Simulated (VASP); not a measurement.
# MoS2 in VASP: single point with PBEsol+D4

Aim: the single point of MoS2 with PBEsol+D4.

Everything below comes from runs of VASP 6.6.1. Logs are shortened: lines on timing, memory, paths and dates and some standing lists are left out, and cuts for length are marked.

## (1) The cell of the first run

The cell holds a slab with vacuum, 9 atoms: a = 5.413 Å, b = 5.413 Å, c = 24.620 Å, α = 90.00°, β = 90.00°, γ = 120.00°.

## (2) Single point, PBEsol+D4

Contents of INCAR:

```
  PREC = Accurate
  ENCUT = 400
  EDIFF = 1E-6
  ISMEAR = 0
  SIGMA = 0.04
  LREAL = False
  LASPH = True
  NELM = 120
  ALGO = Normal
  ISIF = 2
  LWAVE = False
  LCHARG = False
  LDIPOL = True
  IDIPOL = 3
  DIPOL = 0.5 0.5 0.648
  GGA = PS
  IVDW = 13
  NBANDS = 49
  GGA_COMPAT = False
  NELMDL = -8
```

Contents of KPOINTS:

```
Automatic mesh
0
Gamma
  9 9 1
```

Contents of POSCAR:

```
MoS2
1.0
    0.0000000284      5.4129525108      0.0000000000
   -4.6877543980     -2.7064762308      0.0000000000
    0.0000000000      0.0000000000     24.6196809413
S Mo
6 3
Direct
    0.3313020109      0.8331491179      0.5837449116
    0.0018471069      0.1686979891      0.5837449116
    0.6668508821      0.4981528931      0.5837449116
    0.3328836216      0.8333237197      0.7113685649
    0.0004400981      0.1671163784      0.7113685649
    0.6666762803      0.4995599019      0.7113685649
    0.6667646455      0.1663443137      0.6479099673
    0.3336556863      0.5004203318      0.6479099673
   -0.0004203318      0.8332353545      0.6479099673
```

Potentials or basis: VASP PAW PBE potentials, release 64 (S, Mo_sv).

Started as:

```bash
$ cat potpaw_PBE.64/S/POTCAR potpaw_PBE.64/Mo_sv/POTCAR > POTCAR
$ mpirun -np 1 vasp_std > vasp.out
```

OUTCAR:

```text
PREC = Accurate
   ENCUT = 400
   EDIFF = 1E-6
   ISMEAR = 0
   LREAL = False
   LASPH = True
   NELM = 120
   ISIF = 2
   GGA = PS
   IVDW = 13
   NELMDL = -8

 ion  position               nearest neighbor table
   1  0.331  0.833  0.584-   9 2.39   8 2.40   7 2.40
   2  0.002  0.169  0.584-   8 2.39   7 2.40   9 2.40
   3  0.667  0.498  0.584-   7 2.39   9 2.40   8 2.40
   4  0.333  0.833  0.711-   9 2.39   8 2.39   7 2.39
   5  0.000  0.167  0.711-   8 2.39   7 2.39   9 2.39
   6  0.667  0.500  0.711-   7 2.39   9 2.39   8 2.39
   7  0.667  0.166  0.648-   6 2.39   5 2.39   4 2.39   3 2.39   2 2.40   1 2.40   8 3.12   9 3.12
                             9 3.13   8 3.13   8 3.13   9 3.13
   8  0.334  0.500  0.648-   5 2.39   4 2.39   6 2.39   2 2.39   1 2.40   3 2.40   7 3.12   9 3.12
                             9 3.13   7 3.13   9 3.13   7 3.13
   9  1.000  0.833  0.648-   4 2.39   6 2.39   5 2.39   1 2.39   3 2.40   2 2.40   7 3.12   8 3.12
                             7 3.13   8 3.13   8 3.13   7 3.13

  LATTYP: Found a hexagonal cell.
 ALAT       =     5.4129525108
 C/A-ratio  =     4.5482905849

  Lattice vectors:

 A1 = (   0.0000000284,   5.4129525108,   0.0000000000)
 A2 = (  -4.6877543980,  -2.7064762308,   0.0000000000)
 A3 = (   0.0000000000,   0.0000000000,  24.6196809413)

Analysis of symmetry for initial positions (statically):
=====================================================================
 Subroutine PRICEL returns:
 Original cell was already a primitive cell.

 Routine SETGRP: Setting up the symmetry group for a
 hexagonal supercell.

 Subroutine GETGRP returns: Found  3 space group operations
 (whereof  1 operations were pure point group operations)
 out of a pool of 24 trial point group operations.

The static configuration has the point symmetry C_1 .
 The point group associated with its full space group is C_3 .

Analysis of symmetry for dynamics (positions and initial velocities):
=====================================================================
 Subroutine PRICEL returns:
 Original cell was already a primitive cell.

 Routine SETGRP: Setting up the symmetry group for a
 hexagonal supercell.

 Subroutine GETGRP returns: Found  3 space group operations
 (whereof  1 operations were pure point group operations)
 out of a pool of 24 trial point group operations.

The dynamic configuration has the point symmetry C_1 .
 The point group associated with its full space group is C_3 .

 Subroutine INISYM returns: Found  3 space group operations
 (whereof  1 operations are pure point group operations),
 and found     1 'primitive' translations

----------------------------------------------------------------------------------------

                                     Primitive cell

  volume of cell :     624.7144

  direct lattice vectors                    reciprocal lattice vectors
     0.000000028  5.412952511  0.000000000    -0.106660877  0.184742061  0.000000000
    -4.687754398 -2.706476231  0.000000000    -0.213321757  0.000000001  0.000000000
     0.000000000  0.000000000 24.619680941     0.000000000  0.000000000  0.040617911

  length of vectors
     5.412952511  5.412952511 24.619680941     0.213321757  0.213321757  0.040617911

  position of ions in fractional coordinates (direct lattice)
     0.331302011  0.833149118  0.583744912
     0.001847107  0.168697989  0.583744912
     0.666850882  0.498152893  0.583744912
     0.332883622  0.833323720  0.711368565
     0.000440098  0.167116378  0.711368565
     0.666676280  0.499559902  0.711368565
     0.666764646  0.166344314  0.647909967
     0.333655686  0.500420332  0.647909967
     0.999579668  0.833235354  0.647909967

  ion indices of the primitive-cell ions
   primitive index   ion index
                 1           1
                 2           2
                 3           3
                 4           4
                 5           5
                 6           6
                 7           7
                 8           8
                 9           9

----------------------------------------------------------------------------------------

 KPOINTS: Automatic mesh

Automatic generation of k-mesh.
 Grid dimensions read from file:
 generate k-points for:    9    9    1

 Generating k-lattice:

  Cartesian coordinates                     Fractional coordinates (reciprocal lattice)
    -0.011851209  0.020526896  0.000000000     0.111111111  0.000000000  0.000000000
    -0.023702417  0.000000000  0.000000000     0.000000000  0.111111111  0.000000000
     0.000000000  0.000000000  0.040617911     0.000000000  0.000000000  1.000000000

  Length of vectors
     0.023702417  0.023702417  0.040617911

  Shift w.r.t. Gamma in fractional coordinates (k-lattice)
     0.000000000  0.000000000  0.000000000

 Subroutine IBZKPT returns following result:
 ===========================================

 Found     15 irreducible k-points:

 Following reciprocal coordinates:
            Coordinates               Weight
  0.000000  0.000000  0.000000      1.000000
  0.111111  0.000000  0.000000      6.000000
  0.222222  0.000000  0.000000      6.000000
  0.333333  0.000000  0.000000      6.000000
  0.444444  0.000000  0.000000      6.000000
  0.111111  0.111111  0.000000      6.000000
  0.222222  0.111111  0.000000      6.000000
 -0.222222  0.333333  0.000000      6.000000
  0.333333  0.111111  0.000000      6.000000
 -0.333333  0.444444  0.000000      6.000000
  0.444444  0.111111  0.000000      6.000000
  0.222222  0.222222  0.000000      6.000000
  0.333333  0.222222  0.000000      6.000000
 -0.333333 -0.444444  0.000000      6.000000
  0.333333  0.333333  0.000000      2.000000
   k-points           NKPTS =     15   k-points in BZ     NKDIM =     15   number of bands    NBANDS=     49
   number of dos      NEDOS =    301   number of ions     NIONS =      9
   total plane-waves  NPLWV = 209952
   dimension x,y,z NGX =    36 NGY =   36 NGZ =  162
   dimension x,y,z NGXF=    72 NGYF=   72 NGZF=  324
   ions per type =               6   3
   NGX,Y,Z   is equivalent  to a cutoff of  11.06, 11.06, 10.94 a.u.
   NGXF,Y,Z  is equivalent  to a cutoff of  22.11, 22.11, 21.88 a.u.
 SYSTEM =  unknown system
   PREC   = accura    normal or accurate (medium, high low for compatibility)
   ISTART =      0    job   : 0-new  1-cont  2-samecut
   ICHARG =      2    charge: 1-file 2-atom 10-const
   ISPIN  =      1    spin polarized calculation?
   LNONCOLLINEAR =      F non collinear calculations
   LSORBIT =      F    spin-orbit coupling
   LASPH  =      T    aspherical Exc in radial PAW
   ENCUT  =  400.0 eV  29.40 Ry    5.42 a.u.   8.83  8.83 40.15*2*pi/ulx,y,z
   NELM   =    120;   NELMIN=  2; NELMDL= -8     # of ELM steps
   EDIFF  = 0.1E-05   stopping-criterion for ELM
   LREAL  =      F    real-space projection
   EDIFFG = 0.1E-04   stopping-criterion for IOM
   NSW    =      0    number of steps for IOM
   IBRION =     -1    ionic relax: 0-MD 1-quasi-New 2-CG
   NFREE  =      0    steps in history (QN), initial steepest desc. (CG)
   ISIF   =      2    stress and relaxation
   ISYM   =      2    0-nonsym 1-usesym 2-fastsym
   POTIM  = 0.5000    time-step for ionic-motion
   TEBEG  =    0.0;   TEEND  =   0.0 temperature during run
   PSTRESS=    0.0 pullay stress
   NELECT =      78.0000    total number of electrons
   NUPDOWN=      -1.0000    fix difference up-down
   EMIN   =  10.00;   EMAX   =-10.00  energy-range for DOS
   EFERMI =   0.00;   METHOD = LEGACY
   ISMEAR =     0;   SIGMA  =   0.04  broadening in eV -4-tet -1-fermi 0-gaus
   EFERMI_NEDOS =   21; number of points for ismear=-14 and -15
   IALGO  =     38    algorithm
   IMIX   =      4    mixing-type and parameters
     AMIX     =   0.40;   BMIX     =  1.00
     AMIX_MAG =   1.60;   BMIX_MAG =  1.00
  volume/ion in A,a.u.               =      69.41       468.42
  Fermi-wavevector in a.u.,A,eV,Ry     =   0.818237  1.546244  9.109265  0.669512
  Thomas-Fermi vector in A             =   1.928828
   LORBIT       =      0    0 simple, 1 ext, 2 COOP (PROOUT), +10 PAW based schemes
   GGA     = PS    functional components
   LHFCALC =     F    Hartree Fock is set to
   AEXX    =    0.0000 exact exchange contribution
   IVDW    =    13    specifies the selected vdW correction
   LEPSILON=     F    determine dielectric tensor
   LRPA    =     F    only Hartree local field effects (RPA)
 non-spin polarized calculation
 Gauss-broadening in eV      SIGMA  =   0.04
  energy-cutoff  :      400.00
  volume of cell :      624.71
 maximum number of plane-waves:     11364
   NGX = 17   NGY = 17   NGZ = 81

 dipolmoment           0.000000      0.000000     -0.000218 electrons x Angstroem

 number of electron      78.0000002 magnetization

 dipolmoment           0.000000      0.000000      0.001900 electrons x Angstroem

 Free energy of the ion-electron system (eV)
  ---------------------------------------------------
  ext. energy  EPLUGINS =         0.00000000
  ---------------------------------------------------
  free energy    TOTEN  =       -70.25311370 eV

  energy without entropy =      -70.25311370  energy(sigma->0) =      -70.25311370

 E-fermi :  -2.4107     XC(G=0):  -3.1819

 val. band max:       -2.6387073436   @ k =   0.0000   0.0000   0.0000
 cond. band min:      -0.7635754842   @ k =   0.0000   0.0000   0.0000
 fundamental gap:      1.8751318595
 Fermi energy:        -2.4106580014

 k-point     1 :       0.0000    0.0000    0.0000
  band No.  band energies     occupation
      1     -63.3450      2.00000
      2     -63.2906      2.00000
      3     -63.2906      2.00000
      4     -37.6220      2.00000
      5     -37.6220      2.00000
      6     -37.5737      2.00000
[... 41 lines left out ...]
     48       1.0657      0.00000
     49       1.0657      0.00000
[... 726 lines left out ...]
     48       0.8755      0.00000
     49       1.6139      0.00000

------------------------ aborting loop because EDIFF is reached ----------------------------------------

 vacuum level on the upper side and lower side of the slab       (xc-potential included)         0.003        -0.010

  DFT-D4 for vdW energy calculation

  Edisp (eV):   -1.53963

  FORCE on cell =-STRESS in cart. coord.  units (eV):
  Direction    XX          YY          ZZ          XY          YZ          ZX
  --------------------------------------------------------------------------------------
  -------------------------------------------------------------------------------------
  Total      -0.87272    -0.87272    -2.08328    -0.00000     0.00000    -0.00000
  in kB      -2.23822    -2.23822    -5.34290    -0.00000     0.00000    -0.00000
  external pressure =       -3.27 kB  Pullay stress =        0.00 kB

 VOLUME and BASIS-vectors are now :
 -----------------------------------------------------------------------------
  energy-cutoff  :      400.00
  volume of cell :      624.71
      direct lattice vectors                 reciprocal lattice vectors
     0.000000028  5.412952511  0.000000000    -0.106660877  0.184742061  0.000000000
    -4.687754398 -2.706476231  0.000000000    -0.213321757  0.000000001  0.000000000
     0.000000000  0.000000000 24.619680941     0.000000000  0.000000000  0.040617911

 POSITION                                       TOTAL-FORCE (eV/Angst)
 -----------------------------------------------------------------------------------
     -3.90560     -0.46158     14.37161        -0.013891      0.119590      0.319650
     -0.79081     -0.44658     14.37161         0.110514     -0.047765      0.319650
     -2.33522      2.26139     14.37161        -0.096623     -0.071825      0.319650
     -3.90642     -0.45349     17.51367        -0.003291      0.013127     -0.049221
     -0.78340     -0.44991     17.51367         0.013014     -0.003714     -0.049221
     -2.34181      2.25664     17.51367        -0.009723     -0.009414     -0.049221
     -0.77978      3.15896     15.95134         0.023146     -0.011619     -0.270429
     -2.34585      0.45169     15.95134        -0.001510      0.025854     -0.270429
     -3.90600      3.15555     15.95134        -0.021635     -0.014235     -0.270429
 -----------------------------------------------------------------------------------
    total drift:                               -0.000001      0.000001     -0.000750

  FREE ENERGIE OF THE ION-ELECTRON SYSTEM (eV)
  ---------------------------------------------------
  free  energy   TOTEN  =       -71.7927406151 eV

  energy  without entropy=      -71.7927406151  energy(sigma->0) =      -71.79274062

 vacuum level on the upper side and lower side of the slab         3.255         3.241
```

Wall time 24 min (1 thread of Intel Xeon 8259CL, shared host); peak memory 0.63 GiB.

What came out:

```
Free energy                : -71.7927 eV
Largest force              : 0.342 eV/Å
Band gap on the k mesh     : 1.88 eV
Dispersion energy per atom : -0.171 eV
```

Forces on the atoms (eV/Å):
```
S   -0.014  0.120  0.320
S    0.111 -0.048  0.320
S   -0.097 -0.072  0.320
S   -0.003  0.013 -0.049
S    0.013 -0.004 -0.049
S   -0.010 -0.009 -0.049
Mo   0.023 -0.012 -0.270
Mo  -0.002  0.026 -0.270
Mo  -0.022 -0.014 -0.270
```

Caveat: the PAW data sets were made with another functional, which shifts forces and pressure a little.
